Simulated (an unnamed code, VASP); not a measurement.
Si5Br in VASP and in the unnamed code

File INCAR:

```
SYSTEM = Si5Br
PREC     = Accurate       ! precision mode
ENCUT    = 520            ! plane-wave cutoff, eV
EDIFF    = 1E-6           ! SCF threshold, eV
ISMEAR   = 0              ! smearing method
SIGMA    = 0.03           ! smearing width, eV
LREAL    = Auto         
LASPH    = .True.         ! aspherical terms in the spheres
NELM     = 100            ! most SCF steps
ALGO     = Normal         ! electronic algorithm
ISIF     = 2              ! what is computed and relaxed
LWAVE    = .False.        ! write WAVECAR
LCHARG   = .False.        ! write CHGCAR
LDIPOL   = .True.       
IDIPOL   = 3            
DIPOL    = 0.5 0.5 0.500
GGA      = CA             ! functional
IBRION   = 2              ! ionic algorithm
NSW      = 80             ! ionic steps
EDIFFG   = -0.08          ! ionic threshold
```

Contents of KPOINTS:

```
regular mesh
0
Gamma
  3 5 1
  0 0 0
```

File POSCAR:

```
Si5Br
1.0
    7.6388262877      0.0000000000      0.0000000000
    0.0000000000      3.8194131438      0.0000000000
    0.0000000000      0.0000000000     30.3382981710
Si Br
20 4
Direct
   -0.0942553179      0.0000000000      0.2997036930
    0.5942553179      1.0000000000      0.2997036930
    0.5000000000      0.5000000000      0.3442139834
    0.0000000000      0.5000000000      0.3442139834
    0.2500000000      0.5000000000      0.3887242739
    0.7500000000      0.5000000000      0.3887242739
    0.7500000000      1.0000000000      0.4332345643
    0.2500000000      0.0000000000      0.4332345643
    0.5000000000      0.0000000000      0.4777448548
    0.0000000000      0.0000000000      0.4777448548
    0.0000000000      0.5000000000      0.5222551452
    0.5000000000      0.5000000000      0.5222551452
    0.7500000000      0.5000000000      0.5667654357
    0.2500000000      0.5000000000      0.5667654357
    0.2500000000      0.0000000000      0.6112757261
    0.7500000000      0.0000000000      0.6112757261
    0.0000000000      0.0000000000      0.6557860166
    0.5000000000      0.0000000000      0.6557860166
    0.4057446821      0.5000000000      0.7002963070
    0.0942553179      0.5000000000      0.7002963070
    0.5147273934      0.5000000000      0.7692685344
   -0.0147273934      0.5000000000      0.7692685344
    0.0147273934      0.0000000000      0.2307314656
    0.4852726066      1.0000000000      0.2307314656
```

Input for the unnamed code:

```yaml
crystal:
  lattice:
    - [7.6388262877, 0.0, 0.0]
    - [0.0, 3.8194131438, 0.0]
    - [0.0, 0.0, 30.338298171]
  atoms:
    - { symbol: Si, position: [-0.0942553179, 0.0, 0.299703693] }
    - { symbol: Si, position: [0.5942553179, 1.0, 0.299703693] }
    - { symbol: Si, position: [0.5, 0.5, 0.3442139834] }
    - { symbol: Si, position: [0.0, 0.5, 0.3442139834] }
    - { symbol: Si, position: [0.25, 0.5, 0.3887242739] }
    - { symbol: Si, position: [0.75, 0.5, 0.3887242739] }
    - { symbol: Si, position: [0.75, 1.0, 0.4332345643] }
    - { symbol: Si, position: [0.25, 0.0, 0.4332345643] }
    - { symbol: Si, position: [0.5, 0.0, 0.4777448548] }
    - { symbol: Si, position: [0.0, 0.0, 0.4777448548] }
    - { symbol: Si, position: [0.0, 0.5, 0.5222551452] }
    - { symbol: Si, position: [0.5, 0.5, 0.5222551452] }
    - { symbol: Si, position: [0.75, 0.5, 0.5667654357] }
    - { symbol: Si, position: [0.25, 0.5, 0.5667654357] }
    - { symbol: Si, position: [0.25, 0.0, 0.6112757261] }
    - { symbol: Si, position: [0.75, 0.0, 0.6112757261] }
    - { symbol: Si, position: [0.0, 0.0, 0.6557860166] }
    - { symbol: Si, position: [0.5, 0.0, 0.6557860166] }
    - { symbol: Si, position: [0.4057446821, 0.5, 0.700296307] }
    - { symbol: Si, position: [0.0942553179, 0.5, 0.700296307] }
    - { symbol: Br, position: [0.5147273934, 0.5, 0.7692685344] }
    - { symbol: Br, position: [-0.0147273934, 0.5, 0.7692685344] }
    - { symbol: Br, position: [0.0147273934, 0.0, 0.2307314656] }
    - { symbol: Br, position: [0.4852726066, 1.0, 0.2307314656] }
basis:
  ecutwfc: 420
kpoints:
  mp_grid: { grid: [3, 5, 1] }
hamiltonian:
  xc: lda
  pseudopotentials: { kind: paw, paw: { folder: soft_1 } }
scf:
  occupations: { method: gaussian, width: 0.03 }
  n_extra_bands: 14
  max_iter: 160
output:
  forces: true
  eigenvalues: true
relax:
  adjacent_minimum: "off"
  f_tol: 0.08
  max_steps: 60
efield:
  axis: 3
  dipole_correction: true
```

Alike in both runs: task relaxation of the atoms; functional LDA; k mesh 3 × 5 × 1; occupations gaussian, width 0.03 eV; no spin polarisation.

|  | VASP | unnamed code |
| --- | --- | --- |
| version | VASP 6.6.1 | unnamed code |
| potentials or method | VASP PAW LDA potentials, release 64 (Si, Br), cutoff 520 eV | scalar-relativistic, plane waves, PAW |
| valence electrons in the cell | 108 | 108 |

```csv
,VASP,unnamed code,unnamed code less VASP
"gap on the k mesh at the Fermi level, each at its own relaxed structure (eV)",0.75,0.73,-0.029
```

LDA's correlation is that of Perdew and Zunger in VASP and of Perdew and Wang (1992) in the unnamed code.

Time and hardware:

- unnamed code: 32 s of wall time on 4 threads of an Intel Xeon Platinum 8488C (Sapphire Rapids), started by `dft run input.yaml --threads 4 --pin off --max-ram 10240MiB --backend cpu --events-out ev --progress --plain --runs-dir out`.

Each time is that of a single run on a host shared with other jobs, which can slow it. The unnamed code's time covers its whole relaxation, of 3 steps. The unnamed code was a development build. These times show the scale of the cost.
